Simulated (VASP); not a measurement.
# InP3 (R-3m) in VASP: a series of runs

InP3 is run at these levels: r2SCAN; tasks: single point, relaxation of cell and atoms.

All numbers are computed with VASP 6.6.1; they aren't measurements. Logs are shortened: lines on timing, memory, paths and dates and some standing lists are left out, and cuts for length are marked.

**1. The cell of the first run**

Symmetry: R-3m, No. 166, trigonal system. The conventional cell has a = 7.483 Å, b = 7.483 Å, c = 10.108 Å, α = 90.00°, β = 90.00°, γ = 120.00°. In (site symmetry 3m) has 6 P at 2.66 to 2.92 Å within 3.5 Å. P (site symmetry m) has 2 P at 2.21 Å and 2 In at 2.66 to 2.92 Å within 3.0 Å.

**2. Single point, r2SCAN**

The input, POSCAR:

```
InP3
1.0
    3.7414989439      2.1601554224      3.3692519897
   -3.7414989439      2.1601554224      3.3692519897
    0.0000000000     -4.3203108448      3.3692519897
In P
2 6
Direct
    0.2702519906      0.2702519906      0.2702519906
    0.7297480094      0.7297480094      0.7297480094
    0.7982893835      0.2446976890      0.7982893835
    0.7982893835      0.7982893835      0.2446976890
    0.2446976890      0.7982893835      0.7982893835
    0.2017106165      0.7553023110      0.2017106165
    0.7553023110      0.2017106165      0.2017106165
    0.2017106165      0.2017106165      0.7553023110
```

The input, INCAR.step1:

```
SYSTEM = InP3
PREC = Accurate ; ENCUT = 520
ISMEAR = 0 ; SIGMA = 0.1
LREAL = .FALSE. ; LASPH = .TRUE.
NELM = 100 ; NBANDS = 38
GGA = PE ; ALGO = Normal
EDIFF = 1E-4 ; LWAVE = .TRUE.
LCHARG = .FALSE.
```

The input, INCAR.step2:

```
SYSTEM = InP3
PREC = Accurate ; ENCUT = 520
EDIFF = 1E-6 ; ISMEAR = 0
SIGMA = 0.1 ; LREAL = .FALSE.
LASPH = .TRUE. ; NELM = 100
ALGO = Normal ; ISIF = 2
LWAVE = .FALSE. ; LCHARG = .FALSE.
METAGGA = R2SCAN ; LMIXTAU = .TRUE.
NBANDS = 38 ; ISTART = 1
```

The input, KPOINTS:

```
regular mesh
0
G
  6 6 6
  0 0 0
```

Potentials or basis: VASP PAW PBE potentials, release 64 (In_d, P).

The run is started by

```sh
$ cat potpaw_PBE.64/In_d/POTCAR potpaw_PBE.64/P/POTCAR > POTCAR
$ cp INCAR.step1 INCAR
$ mpirun -np 1 vasp_std > vasp.out
$ cp INCAR.step2 INCAR
$ mpirun -np 1 vasp_std > vasp.out
```

OUTCAR:

```text
SYSTEM = InP3
   PREC = Accurate
   ENCUT = 520
   EDIFF = 1E-6
   ISMEAR = 0
   LREAL = .FALSE.
   LASPH = .TRUE.
   NELM = 100
   ISIF = 2
   METAGGA = R2SCAN
   ISTART = 1

 ion  position               nearest neighbor table
   1  0.270  0.270  0.270-   8 2.66   7 2.66   6 2.66   8 2.92   6 2.92   7 2.92
   2  0.730  0.730  0.730-   4 2.66   3 2.66   5 2.66   4 2.92   5 2.92   3 2.92
   3  0.798  0.245  0.798-   7 2.21   8 2.21   2 2.66   2 2.92
   4  0.798  0.798  0.245-   6 2.21   7 2.21   2 2.66   2 2.92
   5  0.245  0.798  0.798-   6 2.21   8 2.21   2 2.66   2 2.92
   6  0.202  0.755  0.202-   5 2.21   4 2.21   1 2.66   1 2.92
   7  0.755  0.202  0.202-   3 2.21   4 2.21   1 2.66   1 2.92
   8  0.202  0.202  0.755-   3 2.21   5 2.21   1 2.66   1 2.92

  LATTYP: Found a trigonal (rhomboedric) cell.
 ALAT       =     5.4787721951
 COS(alpha) =     0.0672725385

  Lattice vectors:

 A1 = (   3.7414989439,   2.1601554224,   3.3692519897)
 A2 = (  -3.7414989439,   2.1601554224,   3.3692519897)
 A3 = (   0.0000000000,  -4.3203108448,   3.3692519897)

Analysis of symmetry for initial positions (statically):
=====================================================================
 Subroutine PRICEL returns:
 Original cell was already a primitive cell.

 Routine SETGRP: Setting up the symmetry group for a
 trigonal (rhombohedral) supercell.

 Subroutine GETGRP returns: Found 12 space group operations
 (whereof 12 operations were pure point group operations)
 out of a pool of 12 trial point group operations.

The static configuration has the point symmetry D_3d.

Analysis of symmetry for dynamics (positions and initial velocities):
=====================================================================
 Subroutine PRICEL returns:
 Original cell was already a primitive cell.

 Routine SETGRP: Setting up the symmetry group for a
 trigonal (rhombohedral) supercell.

 Subroutine GETGRP returns: Found 12 space group operations
 (whereof 12 operations were pure point group operations)
 out of a pool of 12 trial point group operations.

The dynamic configuration has the point symmetry D_3d.

 Subroutine INISYM returns: Found 12 space group operations
 (whereof 12 operations are pure point group operations),
 and found     1 'primitive' translations

----------------------------------------------------------------------------------------

                                     Primitive cell

  volume of cell :     163.3862

  direct lattice vectors                    reciprocal lattice vectors
     3.741498944  2.160155422  3.369251990     0.133636280  0.077154942  0.098933928
    -3.741498944  2.160155422  3.369251990    -0.133636280  0.077154942  0.098933928
     0.000000000 -4.320310845  3.369251990     0.000000000 -0.154309884  0.098933928

  length of vectors
     5.478772195  5.478772195  5.478772195     0.183301562  0.183301562  0.183301562

  position of ions in fractional coordinates (direct lattice)
     0.270251991  0.270251991  0.270251991
     0.729748009  0.729748009  0.729748009
     0.798289383  0.244697689  0.798289383
     0.798289383  0.798289383  0.244697689
     0.244697689  0.798289383  0.798289383
     0.201710617  0.755302311  0.201710617
     0.755302311  0.201710617  0.201710617
     0.201710617  0.201710617  0.755302311

  ion indices of the primitive-cell ions
   primitive index   ion index
                 1           1
                 2           2
                 3           3
                 4           4
                 5           5
                 6           6
                 7           7
                 8           8

----------------------------------------------------------------------------------------

 KPOINTS: regular mesh

Automatic generation of k-mesh.
 Grid dimensions read from file:
 generate k-points for:    6    6    6

 Generating k-lattice:

  Cartesian coordinates                     Fractional coordinates (reciprocal lattice)
     0.022272713  0.012859157  0.016488988     0.166666667  0.000000000 -0.000000000
    -0.022272713  0.012859157  0.016488988     0.000000000  0.166666667 -0.000000000
     0.000000000 -0.025718314  0.016488988    -0.000000000 -0.000000000  0.166666667

  Length of vectors
     0.030550260  0.030550260  0.030550260

  Shift w.r.t. Gamma in fractional coordinates (k-lattice)
     0.000000000  0.000000000  0.000000000

 Subroutine IBZKPT returns following result:
 ===========================================

 Found     32 irreducible k-points:

 Following reciprocal coordinates:
            Coordinates               Weight
  0.000000  0.000000  0.000000      1.000000
  0.166667 -0.000000  0.000000      6.000000
  0.333333  0.000000  0.000000      6.000000
  0.500000  0.000000  0.000000      3.000000
  0.166667  0.166667  0.000000      6.000000
  0.333333  0.166667  0.000000     12.000000
[... 16 lines left out ...]
  0.500000  0.500000  0.166667      6.000000
 -0.333333  0.500000  0.166667     12.000000
 [... further k-points ...]
   k-points           NKPTS =     32   k-points in BZ     NKDIM =     32   number of bands    NBANDS=     38
   number of dos      NEDOS =    301   number of ions     NIONS =      8
   total plane-waves  NPLWV =  74088
   dimension x,y,z NGX =    42 NGY =   42 NGZ =   42
   dimension x,y,z NGXF=    84 NGYF=   84 NGZF=   84
   ions per type =               2   6
   NGX,Y,Z   is equivalent  to a cutoff of  12.74, 12.74, 12.74 a.u.
   NGXF,Y,Z  is equivalent  to a cutoff of  25.49, 25.49, 25.49 a.u.
 SYSTEM =  InP3
   PREC   = accura    normal or accurate (medium, high low for compatibility)
   ISTART =      1    job   : 0-new  1-cont  2-samecut
   ICHARG =      0    charge: 1-file 2-atom 10-const
   ISPIN  =      1    spin polarized calculation?
   LNONCOLLINEAR =      F non collinear calculations
   LSORBIT =      F    spin-orbit coupling
   LASPH  =      T    aspherical Exc in radial PAW
   ENCUT  =  520.0 eV  38.22 Ry    6.18 a.u.  10.19 10.19 10.19*2*pi/ulx,y,z
   NELM   =    100;   NELMIN=  2; NELMDL=  0     # of ELM steps
   EDIFF  = 0.1E-05   stopping-criterion for ELM
   LREAL  =      F    real-space projection
   EDIFFG = 0.1E-04   stopping-criterion for IOM
   NSW    =      0    number of steps for IOM
   IBRION =     -1    ionic relax: 0-MD 1-quasi-New 2-CG
   NFREE  =      0    steps in history (QN), initial steepest desc. (CG)
   ISIF   =      2    stress and relaxation
   ISYM   =      2    0-nonsym 1-usesym 2-fastsym
   POTIM  = 0.5000    time-step for ionic-motion
   TEBEG  =    0.0;   TEEND  =   0.0 temperature during run
   PSTRESS=    0.0 pullay stress
   NELECT =      56.0000    total number of electrons
   NUPDOWN=      -1.0000    fix difference up-down
   EMIN   =  10.00;   EMAX   =-10.00  energy-range for DOS
   EFERMI =   0.00;   METHOD = LEGACY
   ISMEAR =     0;   SIGMA  =   0.10  broadening in eV -4-tet -1-fermi 0-gaus
   EFERMI_NEDOS =   21; number of points for ismear=-14 and -15
   IALGO  =     38    algorithm
   IMIX   =      4    mixing-type and parameters
     AMIX     =   0.40;   BMIX     =  1.00
     AMIX_MAG =   1.60;   BMIX_MAG =  1.00
  volume/ion in A,a.u.               =      20.42       137.82
  Fermi-wavevector in a.u.,A,eV,Ry     =   1.145686  2.165033 17.858967  1.312597
  Thomas-Fermi vector in A             =   2.282374
   LORBIT       =      0    0 simple, 1 ext, 2 COOP (PROOUT), +10 PAW based schemes
   METAGGA = R2SCAN    functional components
   LHFCALC =     F    Hartree Fock is set to
   AEXX    =    0.0000 exact exchange contribution
   IVDW    =     0    specifies the selected vdW correction
   LEPSILON=     F    determine dielectric tensor
   LRPA    =     F    only Hartree local field effects (RPA)
 non-spin polarized calculation
 Gauss-broadening in eV      SIGMA  =   0.10
  energy-cutoff  :      520.00
  volume of cell :      163.39
 maximum number of plane-waves:      4416
 NGX is ok and might be reduce to    42

 number of electron      56.0000015 magnetization

 Free energy of the ion-electron system (eV)
  ---------------------------------------------------
  ext. energy  EPLUGINS =         0.00000000
  ---------------------------------------------------
  free energy    TOTEN  =      -100.15801641 eV

  energy without entropy =     -100.14977272  energy(sigma->0) =     -100.15389457

 E-fermi :   6.2903     XC(G=0): -10.5599

 val. band max:        6.2901393810   @ k =   0.5000   0.5000   0.1667
 cond. band min:       6.3447961856   @ k =   0.5000   0.5000   0.3333
 fundamental gap:      0.0546568046
 Fermi energy:         6.2903155866

 k-point     1 :       0.0000    0.0000    0.0000
  band No.  band energies     occupation
      1      -8.7080      2.00000
      2      -8.7080      2.00000
      3      -8.5750      2.00000
      4      -8.5750      2.00000
      5      -8.4800      2.00000
      6      -8.4675      2.00000
[... 30 lines left out ...]
     37      12.8809      0.00000
     38      14.0694      0.00000

 k-point     2 :       0.1667   -0.0000    0.0000
  band No.  band energies     occupation
      1      -8.7248      2.00000
      2      -8.6992      2.00000
      3      -8.5802      2.00000
      4      -8.5709      2.00000
      5      -8.4892      2.00000
      6      -8.4794      2.00000
[... 30 lines left out ...]
     37      12.2207      0.00000
     38      13.2938      0.00000

 k-point     3 :       0.3333    0.0000    0.0000
  band No.  band energies     occupation
      1      -8.7380      2.00000
      2      -8.6784      2.00000
      3      -8.5937      2.00000
      4      -8.5663      2.00000
      5      -8.4904      2.00000
      6      -8.4814      2.00000
[... 30 lines left out ...]
     37      12.0908      0.00000
     38      12.9961      0.00000

 k-point     4 :       0.5000    0.0000    0.0000
  band No.  band energies     occupation
      1      -8.7400      2.00000
      2      -8.6647      2.00000
      3      -8.6038      2.00000
      4      -8.5645      2.00000
      5      -8.4889      2.00000
      6      -8.4828      2.00000
[... 30 lines left out ...]
     37      12.0750      0.00000
     38      12.6912      0.00000
[... 703 lines left out ...]
      4      -8.5632      2.00000
      5      -8.4887      2.00000
      6      -8.4823      2.00000
[... 30 lines left out ...]
     37      11.7356      0.00000
     38      11.8695      0.00000

 k-point    23 :       0.5000    0.5000    0.1667
  band No.  band energies     occupation
      1      -8.7129      2.00000
      2      -8.5940      2.00000
      3      -8.5595      2.00000
      4      -8.5494      2.00000
      5      -8.5214      2.00000
      6      -8.4772      2.00000
[... 30 lines left out ...]
     37      11.1073      0.00000
     38      11.2270      0.00000

 k-point    24 :      -0.3333    0.5000    0.1667
  band No.  band energies     occupation
      1      -8.7295      2.00000
      2      -8.5965      2.00000
      3      -8.5736      2.00000
      4      -8.5545      2.00000
      5      -8.5041      2.00000
      6      -8.4800      2.00000
[... 30 lines left out ...]
     37      11.2798      0.00000
     38      11.4579      0.00000

 [... further k-points ...]

------------------------ aborting loop because EDIFF is reached ----------------------------------------

  FORCE on cell =-STRESS in cart. coord.  units (eV):
  Direction    XX          YY          ZZ          XY          YZ          ZX
  --------------------------------------------------------------------------------------
  -------------------------------------------------------------------------------------
  Total       -0.4192985     -0.4192985     -0.2835932      0.0000000     -0.0000000      0.0000000
  in kB       -4.1116724     -4.1116724     -2.7809362      0.0000000     -0.0000000      0.0000000
  external PRESSURE =      -3.6680936 kB  Pullay stress =       0.0000000 kB

 VOLUME and BASIS-vectors are now :
 -----------------------------------------------------------------------------
  energy-cutoff  :      520.00
  volume of cell :      163.39
      direct lattice vectors                 reciprocal lattice vectors
     3.741498944  2.160155422  3.369251990     0.133636280  0.077154942  0.098933928
    -3.741498944  2.160155422  3.369251990    -0.133636280  0.077154942  0.098933928
     0.000000000 -4.320310845  3.369251990     0.000000000 -0.154309884  0.098933928

 POSITION                                       TOTAL-FORCE (eV/Angst)
 -----------------------------------------------------------------------------------
      0.00000      0.00000      2.73164         0.000000     -0.000000      0.015444
      0.00000      0.00000      7.37611         0.000000     -0.000000     -0.015444
      2.07126     -1.19584      6.20372         0.053669     -0.030986      0.082794
      0.00000      2.39169      6.20372         0.000000      0.061971      0.082794
     -2.07126     -1.19584      6.20372        -0.053669     -0.030986      0.082794
     -2.07126      1.19584      3.90403        -0.053669      0.030986     -0.082794
      2.07126      1.19584      3.90403         0.053669      0.030986     -0.082794
      0.00000     -2.39169      3.90403         0.000000     -0.061971     -0.082794
 -----------------------------------------------------------------------------------
    total drift:                               -0.000000     -0.000000      0.000000

  FREE ENERGIE OF THE ION-ELECTRON SYSTEM (eV)
  ---------------------------------------------------
  free  energy   TOTEN  =      -100.1580164075 eV

  energy  without entropy=     -100.1497727226  energy(sigma->0) =     -100.15389457
```

Wall time 4.8 min (1 thread of Intel Xeon 6975P-C (Granite Rapids), shared host); peak memory 0.37 GiB.

Results:

* Free energy: -100.1580 eV
* Pressure: -0.4 GPa
* Largest force: 0.103 eV/Å
* Band gap on the k mesh: zero (bands 28 and 29 overlap by 0.33 eV)

Forces on the atoms (eV/Å):
```
In   0.000  0.000  0.015
In   0.000  0.000 -0.015
P    0.054 -0.031  0.083
P    0.000  0.062  0.083
P   -0.054 -0.031  0.083
P   -0.054  0.031 -0.083
P    0.054  0.031 -0.083
P    0.000 -0.062 -0.083
```

Levels at points of the mesh, in eV from the Fermi level:
| k point | band 24 | band 25 | band 26 | band 27 | band 28 | band 29 | band 30 | band 31 | band 32 | band 33 |
| --- | --- | --- | --- | --- | --- | --- | --- | --- | --- | --- |
| (0.00, 0.00, 0.00) | -2.21 | -2.21 | -1.90 | -0.74 | -0.74 | -0.11 | -0.10 | 2.58 | 2.68 | 2.68 |
| (0.50, 0.00, 0.00) | -2.58 | -2.53 | -1.48 | -1.12 | -1.00 | 0.76 | 2.80 | 3.16 | 3.34 | 3.69 |
| (0.50, 0.50, 0.00) | -2.68 | -1.30 | -0.75 | -0.55 | -0.03 | 1.66 | 1.88 | 2.66 | 2.97 | 3.74 |
| (0.50, 0.50, 0.50) | -1.08 | -0.01 | -0.01 | 0.22 | 0.22 | 1.99 | 2.06 | 2.06 | 2.36 | 2.36 |

Caveat: semilocal functionals underestimate gaps, and a narrow one can read as zero; the PAW data sets were made with another functional, which shifts forces and pressure a little; spin-orbit coupling is left out, which moves the levels of the heavy elements.

**3. Relaxation of cell and atoms, r2SCAN**

The input, POSCAR:

```
InP3
1.0
    3.7411720364      2.1599666823      3.3712094379
   -3.7411720364      2.1599666823      3.3712094379
    0.0000000000     -4.3199333646      3.3712094379
In P
2 6
Direct
    0.2699245349      0.2699245349      0.2699245349
    0.7300754651      0.7300754651      0.7300754651
    0.7982725782      0.2443957987      0.7982725782
    0.7982725782      0.7982725782      0.2443957987
    0.2443957987      0.7982725782      0.7982725782
    0.2017274218      0.7556042013      0.2017274218
    0.7556042013      0.2017274218      0.2017274218
    0.2017274218      0.2017274218      0.7556042013
```

The input, INCAR.step1:

```
PREC = Accurate
ENCUT = 600
ISMEAR = 0
SIGMA = 0.1
LREAL = F
LASPH = T
NELM = 60
GGA = PE
ALGO = Normal
EDIFF = 1E-4
LWAVE = T
LCHARG = F
KPAR = 4
```

The input, INCAR.step2:

```
PREC = Accurate
ENCUT = 600
EDIFF = 1E-6
ISMEAR = 0
SIGMA = 0.1
LREAL = F
LASPH = T
NELM = 60
ALGO = Normal
ISIF = 3
LWAVE = F
LCHARG = F
METAGGA = R2SCAN
LMIXTAU = T
IBRION = 2
NSW = 100
EDIFFG = -0.005
ISTART = 1
KPAR = 4
```

The input, KPOINTS:

```
Automatic mesh
0
Gamma
  6 6 6
```

Potentials or basis: VASP PAW PBE potentials, release 64 (In_d, P).

The run is started by

```sh
$ cat potpaw_PBE.64/In_d/POTCAR potpaw_PBE.64/P/POTCAR > POTCAR
$ cp INCAR.step1 INCAR
$ mpirun -np 4 vasp_std > vasp.out
$ cp INCAR.step2 INCAR
$ mpirun -np 4 vasp_std > vasp.out
```

Wall time 28 min (4 MPI ranks of Oxide Virtual Turin-like, shared host); peak memory 0.45 GiB.

The run converged. Its results:

```yaml
Free_energy: -100.1635 eV
Relaxed_volume: 20.40 Å³/atom
Relaxed_cell: a = 5.477 Å, b = 5.477 Å, c = 5.477 Å, α = 86.08°, β = 86.08°, γ = 86.08°
Space_group_after_relaxing_to_0.1_Å: R-3m (No. 166)
Energy_gained_by_relaxing: 0.3 meV/atom
Ionic_steps: 9
Pressure_after_relaxing: 0.0 GPa
Largest_force_after_relaxing: 0.004 eV/Å
Band_gap_on_the_k_mesh: zero (bands 28 and 29 overlap by 0.33 eV)
```

Forces in eV/Å, atoms in the order of the input:
```
In   0.000  0.000  0.002
In   0.000  0.000 -0.002
P    0.000  0.000 -0.004
P    0.000 -0.001 -0.004
P    0.000  0.000 -0.004
P    0.000  0.000  0.004
P    0.000  0.000  0.004
P    0.000  0.001  0.004
```

The path:
```csv
step,energy change (eV),largest force (eV/Å),pressure (GPa),volume (Å³)
1,0.0000,0.1129,-0.33,163.45
2,-0.0012,0.0505,0.41,162.46
3,-0.0019,0.0294,0.11,162.83
4,-0.0022,0.0166,0.04,163.06
5,-0.0022,0.0128,0.01,163.16
6,-0.0022,0.0100,0.00,163.19
7,-0.0022,0.0119,0.00,163.18
8,-0.0023,0.0060,0.01,163.20
9,-0.0023,0.0039,0.02,163.23
```

Final structure:
```xyz
8
Lattice="3.7384 2.1584 3.3717 -3.7384 2.1584 3.3717 0.0000 -4.3167 3.3717" Properties=species:S:1:pos:R:3 pbc="T T T"
In    0.0000    0.0000    2.7355
In    0.0000    0.0000    7.3796
P     2.0716   -1.1960    6.2127
P     0.0000    2.3921    6.2127
P    -2.0716   -1.1960    6.2127
P    -2.0716    1.1960    3.9024
P     2.0716    1.1960    3.9024
P     0.0000   -2.3921    3.9024
```

Levels at points of the mesh, in eV from the Fermi level:
```tsv
k point	band 24	band 25	band 26	band 27	band 28	band 29	band 30	band 31	band 32	band 33
(0.00, 0.00, 0.00)	-2.21	-2.21	-1.90	-0.75	-0.75	-0.10	-0.08	2.56	2.66	2.66
(0.50, 0.00, 0.00)	-2.59	-2.52	-1.47	-1.11	-0.98	0.78	2.79	3.20	3.33	3.70
(0.50, 0.50, 0.00)	-2.71	-1.30	-0.74	-0.55	-0.04	1.68	1.90	2.69	3.01	3.73
(0.50, 0.50, 0.50)	-1.08	-0.02	-0.02	0.23	0.23	2.01	2.08	2.08	2.39	2.39
```

Caveat: semilocal functionals underestimate gaps, and a narrow one can read as zero; the PAW data sets were made with another functional, which shifts forces and pressure a little; spin-orbit coupling is left out, which moves the levels of the heavy elements.

The gap in the log of VASP goes by the Fermi energy; the results here count the filled bands.